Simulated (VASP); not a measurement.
# Hg in VASP: a series of runs

The runs below take Hg through electric field gradients, with PBEsol.

All numbers are computed with VASP 6.6.1; they aren't measurements. Logs are shortened: lines on timing, memory, paths and dates and some standing lists are left out, and cuts for length are marked.

## 1. The cell of the first run

The structure is hexagonal, space group P6/mmm (No. 191). Conventional cell: a = 4.540 Å, b = 4.540 Å, c = 3.870 Å, α = 90.00°, β = 90.00°, γ = 120.00°. Within 3.5 Å of Hg (site symmetry -6m2) lie 9 Hg at 2.62 to 3.26 Å. Hg (site symmetry 6/mmm) has 14 Hg at 3.26 to 3.87 Å within 4.3 Å.

## 2. Electric field gradients, PBEsol

INCAR

```
PREC     = Accurate       # precision mode
ENCUT    = 410            # plane-wave cutoff, eV
EDIFF    = 1E-8           # SCF threshold, eV
ISMEAR   = -1             # smearing method
SIGMA    = 0.05           # smearing width, eV
LREAL    = False          # projectors in reciprocal space
LASPH    = True           # aspherical terms in the spheres
NELM     = 120            # most SCF steps
ALGO     = Normal         # electronic algorithm
ISIF     = 2              # what is computed and relaxed
LWAVE    = False          # write WAVECAR
LCHARG   = False          # write CHGCAR
GGA      = PS             # functional
LEFG     = True         
NBANDS   = 37             # bands
GGA_COMPAT= False
```

KPOINTS

```
Automatic mesh
0
Gamma
  8 8 9
```

POSCAR

```
Hg
1.0
    4.5400020208      0.0000000000      0.0000000000
   -2.2700010104      3.9317570832      0.0000000000
    0.0000000000      0.0000000000      3.8700000000
Hg
3
Direct
    0.3333333333      0.6666666667      0.5000000000
    0.0000000000      0.0000000000      0.0000000000
    0.6666666667      0.3333333333      0.5000000000
```

Potentials or basis: VASP PAW PBE potentials, release 64 (Hg_sv_GW).

Command:

```sh
$ cat potpaw_PBE.64/Hg_sv_GW/POTCAR > POTCAR
$ mpirun -np 1 vasp_std > vasp.out
```

OUTCAR:

```text
PREC = Accurate
   ENCUT = 410
   EDIFF = 1E-8
   ISMEAR = -1
   LREAL = False
   LASPH = True
   NELM = 120
   ISIF = 2
   GGA = PS

 ion  position               nearest neighbor table
   1  0.333  0.667  0.500-   3 2.62   3 2.62   3 2.62   2 3.26   2 3.26   2 3.26   2 3.26   2 3.26
                             2 3.26
   2  0.000  0.000  0.000-   1 3.26   3 3.26   1 3.26   3 3.26   1 3.26   1 3.26   3 3.26   3 3.26
                             3 3.26   3 3.26   1 3.26   1 3.26
   3  0.667  0.333  0.500-   1 2.62   1 2.62   1 2.62   2 3.26   2 3.26   2 3.26   2 3.26   2 3.26
                             2 3.26

  LATTYP: Found a hexagonal cell.
 ALAT       =     4.5400020208
 C/A-ratio  =     0.8524225281

  Lattice vectors:

 A1 = (   4.5400020208,   0.0000000000,   0.0000000000)
 A2 = (  -2.2700010104,   3.9317570832,   0.0000000000)
 A3 = (   0.0000000000,   0.0000000000,   3.8700000000)

Analysis of symmetry for initial positions (statically):
=====================================================================
 Subroutine PRICEL returns:
 Original cell was already a primitive cell.

 Routine SETGRP: Setting up the symmetry group for a
 hexagonal supercell.

 Subroutine GETGRP returns: Found 24 space group operations
 (whereof 24 operations were pure point group operations)
 out of a pool of 24 trial point group operations.

The static configuration has the point symmetry D_6h.

Analysis of symmetry for dynamics (positions and initial velocities):
=====================================================================
 Subroutine PRICEL returns:
 Original cell was already a primitive cell.

 Routine SETGRP: Setting up the symmetry group for a
 hexagonal supercell.

 Subroutine GETGRP returns: Found 24 space group operations
 (whereof 24 operations were pure point group operations)
 out of a pool of 24 trial point group operations.

The dynamic configuration has the point symmetry D_6h.

 Subroutine INISYM returns: Found 24 space group operations
 (whereof 24 operations are pure point group operations),
 and found     1 'primitive' translations

----------------------------------------------------------------------------------------

                                     Primitive cell
[... 126 lines left out ...]
  volume of cell :       69.08
 maximum number of plane-waves:      1319
 NGX is ok and might be reduce to    30

 number of electron      60.0000053 magnetization

 Free energy of the ion-electron system (eV)
  ---------------------------------------------------
  ext. energy  EPLUGINS =         0.00000000
  ---------------------------------------------------
  free energy    TOTEN  =        -1.13351718 eV

  energy without entropy =       -1.12366951  energy(sigma->0) =       -1.12859334

 E-fermi :   6.3166     XC(G=0): -11.6113

 val. band max:        6.3025120558   @ k =   0.2500   0.1250   0.3333
 cond. band min:       6.3397458468   @ k =   0.3750   0.1250   0.3333
 fundamental gap:      0.0372337910
 Fermi energy:         6.3165881715

 k-point     1 :       0.0000    0.0000    0.0000
  band No.  band energies     occupation
      1    -109.2243      2.00000
      2    -109.2075      2.00000
      3    -108.6602      2.00000
      4     -57.6447      2.00000
      5     -57.6447      2.00000
      6     -57.4871      2.00000
[... 949 lines left out ...]
     36      14.9838      0.00000
     37      16.9535      0.00000

 [... further k-points ...]
[... 5 lines left out ...]
  --------------------------------------------------------------------------------------
  -------------------------------------------------------------------------------------
  Total        3.9599133      3.9599133     -1.4548898      0.0000000      0.0000000      0.0000000
  in kB       91.8422615     91.8422615    -33.7432566      0.0000000      0.0000000      0.0000000
  external PRESSURE =      49.9804221 kB  Pullay stress =       0.0000000 kB

 VOLUME and BASIS-vectors are now :
 -----------------------------------------------------------------------------
  energy-cutoff  :      410.00
  volume of cell :       69.08
      direct lattice vectors                 reciprocal lattice vectors
     4.540002021  0.000000000  0.000000000     0.220264219  0.127169606  0.000000000
    -2.270001010  3.931757083  0.000000000     0.000000000  0.254339212  0.000000000
     0.000000000  0.000000000  3.870000000     0.000000000  0.000000000  0.258397933

 POSITION                                       TOTAL-FORCE (eV/Angst)
 -----------------------------------------------------------------------------------
     -0.00000      2.62117      1.93500        -0.000000      0.000000     -0.000000
      0.00000      0.00000      0.00000         0.000000      0.000000      0.000000
      2.27000      1.31059      1.93500         0.000000     -0.000000      0.000000
 -----------------------------------------------------------------------------------
    total drift:                                0.000000      0.000000      0.000000

  FREE ENERGIE OF THE ION-ELECTRON SYSTEM (eV)
  ---------------------------------------------------
  free  energy   TOTEN  =        -1.1335171807 eV

  energy  without entropy=       -1.1236695073  energy(sigma->0) =       -1.12859334

 Electric field gradients (V/A^2)
---------------------------------------------------------------------
 ion       V_xx      V_yy      V_zz      V_xy      V_xz      V_yz
---------------------------------------------------------------------
   1    -143.497  -143.493   286.990     0.003     0.000    -0.000
   2     -18.313   -18.309    36.621     0.004    -0.000     0.000
   3    -143.497  -143.493   286.990     0.003     0.000    -0.000
---------------------------------------------------------------------

 Electric field gradients after diagonalization (V/A^2)
 (convention: |V_zz| > |V_xx| > |V_yy|)
----------------------------------------------------------------------
 ion       V_xx      V_yy      V_zz     asymmetry (V_yy - V_xx)/ V_zz
----------------------------------------------------------------------
   1    -143.499  -143.491   286.990       0.000
   2     -18.315   -18.307    36.621       0.000
   3    -143.499  -143.491   286.990       0.000
----------------------------------------------------------------------

           NMR quadrupolar parameters

 Cq : quadrupolar parameter    Cq=e*Q*V_zz/h
 eta: asymmetry parameters     (V_yy - V_xx)/ V_zz
 Q  : nuclear electric quadrupole moment in mb (millibarn)
----------------------------------------------------------------------
 ion       Cq(MHz)       eta       Q (mb)
----------------------------------------------------------------------
   1       0.694       0.000       1.000
   2       0.089       0.000       1.000
   3       0.694       0.000       1.000
----------------------------------------------------------------------
```

stdout:

```text
POSCAR found type information on POSCAR Hg
 POSCAR found :  1 types and       3 ions
 scaLAPACK will be used
 -----------------------------------------------------------------------------
|                                                                             |
|                                                                             |
|     You enforced a specific xc type in the INCAR file but a different       |
|     I HOPE YOU KNOW WHAT YOU ARE DOING!                                     |
|                                                                             |
 -----------------------------------------------------------------------------

 LDA part: xc-table for (Slater+PW92), standard interpolation
 POSCAR, INCAR and KPOINTS ok, starting setup
 FFT: planning ... GRIDC
 FFT: planning ... GRID_SOFT
 FFT: planning ... GRID
 WAVECAR not read
 entering main loop
ion   1

ion   2

ion   3
```

Run time: 2.5 min. Hardware: 1 thread of Intel Xeon Platinum 8488C (Sapphire Rapids), shared host; peak memory 0.22 GiB.

Results:

* Free energy: -1.1335 eV
* Pressure: 5.0 GPa
* Band gap on the k mesh: zero (bands 30 and 31 overlap by 5.07 eV)
* Largest electric field gradient by atom: Hg +287.0, +36.6 (each value once) V/Å²

Stress tensor (GPa, compression positive):
```
 9.18  0.00  0.00
 0.00  9.18  0.00
 0.00  0.00 -3.37
```

Electric field gradients, principal values (V/Å²):
```
atom     least    middle  greatest (by size)
1 Hg  -143.491  -143.499             286.990
2 Hg   -18.307   -18.315              36.621
3 Hg  -143.491  -143.499             286.990
```

Caveat: the stress differs along the axes, from -3 to 9 GPa; without QUAD_EFG the Cq values of the log hold for a quadrupole moment of 1 mb, not for the nuclei; the PAW data sets were made with another functional, which shifts forces and pressure a little; spin-orbit coupling is left out, which moves the levels of the heavy elements.

## 3. Electric field gradients, PBEsol (equal xy, yz and zx shear strains of +1 %)

INCAR

```
PREC = Accurate
ENCUT = 520
EDIFF = 1E-8
ISMEAR = -1
SIGMA = 0.05
LREAL = False
LASPH = True
NELM = 80
ALGO = Normal
ISIF = 2
LWAVE = False
LCHARG = False
GGA = PS
LEFG = True
NBANDS = 25
```

KPOINTS

```
regular mesh
0
Gamma
  8 8 9
```

POSCAR

```
Hg
1.0
    4.5400020208      0.0227000101      0.0227000101
   -2.2503422250      3.9204070782      0.0083087804
    0.0193500000      0.0193500000      3.8700000000
Hg
3
Direct
    0.3333333333      0.6666666667      0.5000000000
    0.0000000000      0.0000000000      0.0000000000
    0.6666666667      0.3333333333      0.5000000000
```

Potentials or basis: VASP PAW PBE potentials, release 64 (Hg).

Command:

```sh
$ cat potpaw_PBE.64/Hg/POTCAR > POTCAR
$ mpirun -np 1 vasp_std > vasp.out
```

OUTCAR:

```text
PREC = Accurate
   ENCUT = 520
   EDIFF = 1E-8
   ISMEAR = -1
   LREAL = False
   LASPH = True
   NELM = 80
   ISIF = 2
   GGA = PS

 ion  position               nearest neighbor table
   1  0.333  0.667  0.500-   3 2.61   3 2.62   3 2.63   2 3.24   2 3.24   2 3.25   2 3.25   2 3.27
                             2 3.29
   2  0.000  0.000  0.000-   1 3.24   3 3.24   1 3.24   3 3.24   3 3.25   1 3.25   1 3.25   3 3.25
                             3 3.27   1 3.27   3 3.29   1 3.29
   3  0.667  0.333  0.500-   1 2.61   1 2.62   1 2.63   2 3.24   2 3.24   2 3.25   2 3.25   2 3.27
                             2 3.29

  LATTYP: Found a triclinic cell.
 ALAT       =     4.5597803714
[... 904 lines left out ...]
 ion       V_xx      V_yy      V_zz      V_xy      V_xz      V_yz
---------------------------------------------------------------------
   1    -169.474  -168.478   337.951     5.060     0.610     0.614
   2     -16.737   -16.460    33.198     2.901     6.836     6.806
   3    -169.474  -168.478   337.951     5.060     0.610     0.614
---------------------------------------------------------------------

 Electric field gradients after diagonalization (V/A^2)
 (convention: |V_zz| > |V_xx| > |V_yy|)
----------------------------------------------------------------------
 ion       V_xx      V_yy      V_zz     asymmetry (V_yy - V_xx)/ V_zz
----------------------------------------------------------------------
   1    -174.060  -163.893   337.953       0.030
   2     -19.504   -15.600    35.104       0.111
   3    -174.060  -163.893   337.953       0.030
----------------------------------------------------------------------

           NMR quadrupolar parameters

 Cq : quadrupolar parameter    Cq=e*Q*V_zz/h
 eta: asymmetry parameters     (V_yy - V_xx)/ V_zz
 Q  : nuclear electric quadrupole moment in mb (millibarn)
----------------------------------------------------------------------
 ion       Cq(MHz)       eta       Q (mb)
----------------------------------------------------------------------
   1       0.817       0.030       1.000
   2       0.085       0.111       1.000
   3       0.817       0.030       1.000
----------------------------------------------------------------------
```

Run time: 6.3 min. Hardware: 1 thread of Intel Xeon 8481C, shared host; peak memory 0.47 GiB.

What came out:

```yaml
Free_energy: -1.0496 eV
Pressure: 8.6 GPa
Largest_force: 0.166 eV/Å
Band_gap_on_the_k_mesh: zero (bands 18 and 19 overlap by 5.13 eV)
Largest_electric_field_gradient_by_atom: Hg +338.0, +35.1 (each value once) V/Å²
```

Forces in eV/Å, atoms in the order of the input:
```
Hg  -0.166  0.002  0.000
Hg   0.000  0.000  0.000
Hg   0.166 -0.002  0.000
```

Electric field gradients, principal values (V/Å²):
| atom | least | middle | greatest (by size) |
| --- | --- | --- | --- |
| 1 Hg | -163.893 | -174.060 | 337.953 |
| 2 Hg | -15.600 | -19.504 | 35.104 |
| 3 Hg | -163.893 | -174.060 | 337.953 |

Caveat: the cell differs from its parent crystal (equal xy, yz and zx shear strains of +1 %); the stress differs along the axes, from -0 to 13 GPa; without QUAD_EFG the Cq values of the log hold for a quadrupole moment of 1 mb, not for the nuclei; the PAW data sets were made with another functional, which shifts forces and pressure a little; spin-orbit coupling is left out, which moves the levels of the heavy elements.

The gap in the log of VASP goes by the Fermi energy; the results here count the filled bands.